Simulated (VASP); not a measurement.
# Si (I4_1/amd) in VASP: single point with LDA

Aim: the single point of Si with LDA.

Program: VASP 6.6.1. These are calculated values, not measurements. Logs are shortened: lines on timing, memory, paths and dates and some standing lists are left out, and cuts for length are marked.

## Step 1: The cell of the first run

Symmetry: I4_1/amd, No. 141, tetragonal system. Conventional cell: a = 3.840 Å, b = 3.840 Å, c = 5.567 Å, α = 90.00°, β = 90.00°, γ = 90.00°. Within 3.1 Å of Si (site symmetry -4m2) lie 4 Si at 2.37 Å.

## Step 2: Single point, LDA

INCAR reads:

```
PREC = Accurate
ENCUT = 500
EDIFF = 1E-6
ISMEAR = 0
SIGMA = 0.05
LREAL = False
LASPH = True
NELM = 120
ALGO = Normal
ISIF = 2
LWAVE = False
LCHARG = False
GGA = CA
NBANDS = 11
ISYM = 0
GGA_COMPAT = False
```

KPOINTS reads:

```
regular mesh
0
Gamma
  12 12 12
```

POSCAR reads:

```
Si
1.0
    0.0000000000      2.7154700000      2.7833567500
    2.7154700000      0.0000000000      2.7833567500
    2.7154700000      2.7154700000      0.0000000000
Si
2
Direct
    0.5000000000      0.5000000000      0.5000000000
    0.7500000000      0.7500000000      0.7500000000
```

Potentials or basis: VASP PAW LDA potentials, release 64 (Si).

Started as:

```bash
$ cat potpaw_LDA.64/Si/POTCAR > POTCAR
$ mpirun -np 1 vasp_std > vasp.out
```

OUTCAR:

```text
PREC = Accurate
   ENCUT = 500
   EDIFF = 1E-6
   ISMEAR = 0
   LREAL = False
   LASPH = True
   NELM = 120
   ISIF = 2
   GGA = CA
   ISYM = 0

 ion  position               nearest neighbor table
   1  0.500  0.500  0.500-   2 2.37   2 2.37   2 2.37   2 2.37
   2  0.750  0.750  0.750-   1 2.37   1 2.37   1 2.37   1 2.37

IMPORTANT INFORMATION: All symmetrisations will be switched off!
NOSYMM: (Re-)initialisation of all symmetry stuff for point group C_1.

----------------------------------------------------------------------------------------

                                     Primitive cell

  volume of cell :      41.0477

  direct lattice vectors                    reciprocal lattice vectors
     0.000000000  2.715470000  2.783356750    -0.184130187  0.184130187  0.179639207
     2.715470000  0.000000000  2.783356750     0.184130187 -0.184130187  0.179639207
     2.715470000  2.715470000  0.000000000     0.184130187  0.184130187 -0.179639207

  length of vectors
     3.888553988  3.888553988  3.840254502     0.316351223  0.316351223  0.316351223

  position of ions in fractional coordinates (direct lattice)
     0.500000000  0.500000000  0.500000000
     0.750000000  0.750000000  0.750000000

  ion indices of the primitive-cell ions
   primitive index   ion index
                 1           1
                 2           2

----------------------------------------------------------------------------------------

 KPOINTS: regular mesh

Automatic generation of k-mesh.
 Grid dimensions read from file:
 generate k-points for:   12   12   12

 Generating k-lattice:

  Cartesian coordinates                     Fractional coordinates (reciprocal lattice)
    -0.015344182  0.015344182  0.014969934     0.083333333  0.000000000  0.000000000
     0.015344182 -0.015344182  0.014969934     0.000000000  0.083333333  0.000000000
     0.015344182  0.015344182 -0.014969934     0.000000000  0.000000000  0.083333333

  Length of vectors
     0.026362602  0.026362602  0.026362602

  Shift w.r.t. Gamma in fractional coordinates (k-lattice)
     0.000000000  0.000000000  0.000000000

 Subroutine IBZKPT returns following result:
 ===========================================

 Found    868 irreducible k-points:

 Following reciprocal coordinates:
            Coordinates               Weight
  0.000000  0.000000  0.000000      1.000000
  0.083333  0.000000  0.000000      2.000000
  0.000000  0.000000 -0.083333      2.000000
  0.000000  0.083333  0.000000      2.000000
  0.083333  0.083333  0.083333      2.000000
  0.166667  0.000000  0.000000      2.000000
[... 16 lines left out ...]
 -0.000000 -0.000000  0.500000      1.000000
  0.000000  0.500000  0.000000      1.000000
 [... further k-points ...]
   k-points           NKPTS =    868   k-points in BZ     NKDIM =    868   number of bands    NBANDS=     11
   number of dos      NEDOS =    301   number of ions     NIONS =      2
   total plane-waves  NPLWV =  21952
   dimension x,y,z NGX =    28 NGY =   28 NGZ =   28
   dimension x,y,z NGXF=    56 NGYF=   56 NGZF=   56
   ions per type =               2
   NGX,Y,Z   is equivalent  to a cutoff of  11.97, 11.97, 12.12 a.u.
   NGXF,Y,Z  is equivalent  to a cutoff of  23.94, 23.94, 24.24 a.u.
 SYSTEM =  unknown system
   PREC   = accura    normal or accurate (medium, high low for compatibility)
   ISTART =      0    job   : 0-new  1-cont  2-samecut
   ICHARG =      2    charge: 1-file 2-atom 10-const
   ISPIN  =      1    spin polarized calculation?
   LNONCOLLINEAR =      F non collinear calculations
   LSORBIT =      F    spin-orbit coupling
   LASPH  =      T    aspherical Exc in radial PAW
   ENCUT  =  500.0 eV  36.75 Ry    6.06 a.u.   7.09  7.09  7.00*2*pi/ulx,y,z
   NELM   =    120;   NELMIN=  2; NELMDL= -5     # of ELM steps
   EDIFF  = 0.1E-05   stopping-criterion for ELM
   LREAL  =      F    real-space projection
   EDIFFG = 0.1E-04   stopping-criterion for IOM
   NSW    =      0    number of steps for IOM
   IBRION =     -1    ionic relax: 0-MD 1-quasi-New 2-CG
   NFREE  =      0    steps in history (QN), initial steepest desc. (CG)
   ISIF   =      2    stress and relaxation
   ISYM   =      0    0-nonsym 1-usesym 2-fastsym
   POTIM  = 0.5000    time-step for ionic-motion
   TEBEG  =    0.0;   TEEND  =   0.0 temperature during run
   PSTRESS=    0.0 pullay stress
   NELECT =       8.0000    total number of electrons
   NUPDOWN=      -1.0000    fix difference up-down
   EMIN   =  10.00;   EMAX   =-10.00  energy-range for DOS
   EFERMI =   0.00;   METHOD = LEGACY
   ISMEAR =     0;   SIGMA  =   0.05  broadening in eV -4-tet -1-fermi 0-gaus
   EFERMI_NEDOS =   21; number of points for ismear=-14 and -15
   IALGO  =     38    algorithm
   IMIX   =      4    mixing-type and parameters
     AMIX     =   0.40;   BMIX     =  1.00
     AMIX_MAG =   1.60;   BMIX_MAG =  1.00
  volume/ion in A,a.u.               =      20.52       138.50
  Fermi-wavevector in a.u.,A,eV,Ry     =   0.949165  1.793662 12.257690  0.900915
  Thomas-Fermi vector in A             =   2.077422
   LORBIT       =      0    0 simple, 1 ext, 2 COOP (PROOUT), +10 PAW based schemes
   GGA     = CA    functional components
   LHFCALC =     F    Hartree Fock is set to
   AEXX    =    0.0000 exact exchange contribution
   IVDW    =     0    specifies the selected vdW correction
   LEPSILON=     F    determine dielectric tensor
   LRPA    =     F    only Hartree local field effects (RPA)
 non-spin polarized calculation
 Gauss-broadening in eV      SIGMA  =   0.05
  energy-cutoff  :      500.00
  volume of cell :       41.05
 maximum number of plane-waves:      1059
   NGX = 15   NGY = 15   NGZ = 13

 number of electron       8.0000000 magnetization

 Free energy of the ion-electron system (eV)
  ---------------------------------------------------
  ext. energy  EPLUGINS =         0.00000000
  ---------------------------------------------------
  free energy    TOTEN  =       -11.89599800 eV

  energy without entropy =      -11.89599800  energy(sigma->0) =      -11.89599800

 E-fermi :   5.7659     XC(G=0):  -9.5133

 val. band max:        5.5791556146   @ k =   0.0000   0.0000   0.0000
 cond. band min:       5.9594368649   @ k =   0.4167   0.0000   0.4167
 fundamental gap:      0.3802812504
 Fermi energy:         5.7659472039

 k-point     1 :       0.0000    0.0000    0.0000
  band No.  band energies     occupation
      1      -6.2695      2.00000
      2       5.4035      2.00000
      3       5.5792      2.00000
      4       5.5792      2.00000
      5       8.0063      0.00000
      6       8.0063      0.00000
      7       8.0951      0.00000
      8       8.4394      0.00000
      9      13.0075      0.00000
     10      13.0940      0.00000
     11      13.4566      0.00000

 k-point     2 :       0.0833    0.0000    0.0000
  band No.  band energies     occupation
      1      -6.1804      2.00000
      2       4.6434      2.00000
      3       5.3233      2.00000
      4       5.4436      2.00000
      5       7.9903      0.00000
      6       8.2141      0.00000
      7       8.2784      0.00000
      8       9.1838      0.00000
      9      12.7530      0.00000
     10      13.1554      0.00000
     11      13.4822      0.00000

 k-point     3 :       0.0000    0.0000   -0.0833
  band No.  band energies     occupation
      1      -6.1804      2.00000
      2       4.6434      2.00000
      3       5.3233      2.00000
      4       5.4436      2.00000
      5       7.9903      0.00000
      6       8.2141      0.00000
      7       8.2784      0.00000
      8       9.1838      0.00000
      9      12.7530      0.00000
     10      13.1554      0.00000
     11      13.4822      0.00000

 k-point     4 :       0.0000    0.0833    0.0000
  band No.  band energies     occupation
      1      -6.1804      2.00000
      2       4.6434      2.00000
      3       5.3233      2.00000
      4       5.4436      2.00000
      5       7.9903      0.00000
      6       8.2141      0.00000
      7       8.2784      0.00000
      8       9.1838      0.00000
      9      12.7530      0.00000
     10      13.1554      0.00000
     11      13.4822      0.00000

 k-point     5 :       0.0833    0.0833    0.0833
  band No.  band energies     occupation
      1      -6.1804      2.00000
      2       4.6434      2.00000
      3       5.3233      2.00000
      4       5.4436      2.00000
      5       7.9903      0.00000
      6       8.2141      0.00000
      7       8.2784      0.00000
      8       9.1838      0.00000
      9      12.7530      0.00000
     10      13.1554      0.00000
     11      13.4822      0.00000
[... 211 lines left out ...]
 k-point    21 :       0.4167    0.4167    0.4167
  band No.  band energies     occupation
      1      -4.3169      2.00000
      2      -0.8635      2.00000
      3       4.2830      2.00000
      4       4.5089      2.00000
      5       6.8973      0.00000
      6       8.8055      0.00000
      7       8.9611      0.00000
      8      13.0831      0.00000
      9      14.5972      0.00000
     10      14.7248      0.00000
     11      15.5080      0.00000

 k-point    22 :       0.5000    0.0000    0.0000
  band No.  band energies     occupation
      1      -3.9923      2.00000
      2      -1.3562      2.00000
      3       4.2308      2.00000
      4       4.4634      2.00000
      5       6.8384      0.00000
      6       8.7527      0.00000
      7       8.9140      0.00000
      8      13.0044      0.00000
      9      15.8483      0.00000
     10      16.0859      0.00000
     11      16.3330      0.00000

 k-point    23 :      -0.0000   -0.0000    0.5000
  band No.  band energies     occupation
      1      -3.9923      2.00000
      2      -1.3562      2.00000
      3       4.2308      2.00000
      4       4.4634      2.00000
      5       6.8384      0.00000
      6       8.7527      0.00000
      7       8.9140      0.00000
      8      13.0044      0.00000
      9      15.8483      0.00000
     10      16.0859      0.00000
     11      16.3330      0.00000

 k-point    24 :       0.0000    0.5000    0.0000
  band No.  band energies     occupation
      1      -3.9923      2.00000
      2      -1.3562      2.00000
      3       4.2308      2.00000
      4       4.4634      2.00000
      5       6.8384      0.00000
      6       8.7527      0.00000
      7       8.9140      0.00000
      8      13.0044      0.00000
      9      15.8483      0.00000
     10      16.0859      0.00000
     11      16.3340      0.00000

 [... further k-points ...]

------------------------ aborting loop because EDIFF is reached ----------------------------------------

  FORCE on cell =-STRESS in cart. coord.  units (eV):
  Direction    XX          YY          ZZ          XY          YZ          ZX
  --------------------------------------------------------------------------------------
  -------------------------------------------------------------------------------------
  Total       -0.7079592     -0.7079595     -1.3409269     -0.0000047     -0.0000004     -0.0000006
  in kB      -27.6331199    -27.6331333    -52.3391664     -0.0001831     -0.0000154     -0.0000233
  external PRESSURE =     -35.8684732 kB  Pullay stress =       0.0000000 kB

 VOLUME and BASIS-vectors are now :
 -----------------------------------------------------------------------------
  energy-cutoff  :      500.00
  volume of cell :       41.05
      direct lattice vectors                 reciprocal lattice vectors
     0.000000000  2.715470000  2.783356750    -0.184130187  0.184130187  0.179639207
     2.715470000  0.000000000  2.783356750     0.184130187 -0.184130187  0.179639207
     2.715470000  2.715470000  0.000000000     0.184130187  0.184130187 -0.179639207

 POSITION                                       TOTAL-FORCE (eV/Angst)
 -----------------------------------------------------------------------------------
      2.71547      2.71547      2.78336         0.000000      0.000000      0.000000
      4.07320      4.07320      4.17504        -0.000000     -0.000000     -0.000000
 -----------------------------------------------------------------------------------
    total drift:                                0.000000     -0.000001      0.000000

  FREE ENERGIE OF THE ION-ELECTRON SYSTEM (eV)
  ---------------------------------------------------
  free  energy   TOTEN  =       -11.8959980009 eV

  energy  without entropy=      -11.8959980009  energy(sigma->0) =      -11.89599800
```

Wall time 3.8 min (1 thread of Oxide Virtual Turin-like, shared host); peak memory 0.34 GiB.

What came out:

| Property | Result |
| --- | --- |
| Free energy | -11.8960 eV |
| Pressure | -3.6 GPa |
| Band gap on the k mesh | 0.38 eV (least direct gap 2.38 eV) |

Stress tensor (GPa, compression positive):
```
-2.76  0.00  0.00
 0.00 -2.76  0.00
 0.00  0.00 -5.23
```

Levels at points of the mesh, in eV from the valence-band top:
| k point | band 2 | band 3 | band 4 | band 5 | band 6 | band 7 |
| --- | --- | --- | --- | --- | --- | --- |
| (0.00, 0.00, 0.00) | -0.18 | 0.00 | 0.00 | 2.43 | 2.43 | 2.52 |
| (0.50, 0.00, 0.00) | -6.94 | -1.35 | -1.12 | 1.26 | 3.17 | 3.33 |
| (0.00, 0.00, 0.50) | -6.94 | -1.35 | -1.12 | 1.26 | 3.17 | 3.33 |
| (0.00, 0.50, 0.00) | -6.94 | -1.35 | -1.12 | 1.26 | 3.17 | 3.33 |
| (0.50, 0.50, 0.50) | -6.94 | -1.35 | -1.12 | 1.26 | 3.17 | 3.33 |
| (0.50, 0.50, 0.00) | -7.89 | -2.72 | -2.72 | 0.72 | 0.72 | 9.72 |
| (0.50, 0.00, 0.50) | -7.75 | -2.91 | -2.91 | 0.53 | 0.53 | 9.62 |
| (0.00, 0.50, 0.50) | -7.75 | -2.91 | -2.91 | 0.53 | 0.53 | 9.62 |

Caveat: the cell stands under tension. A k mesh can miss the band edges.
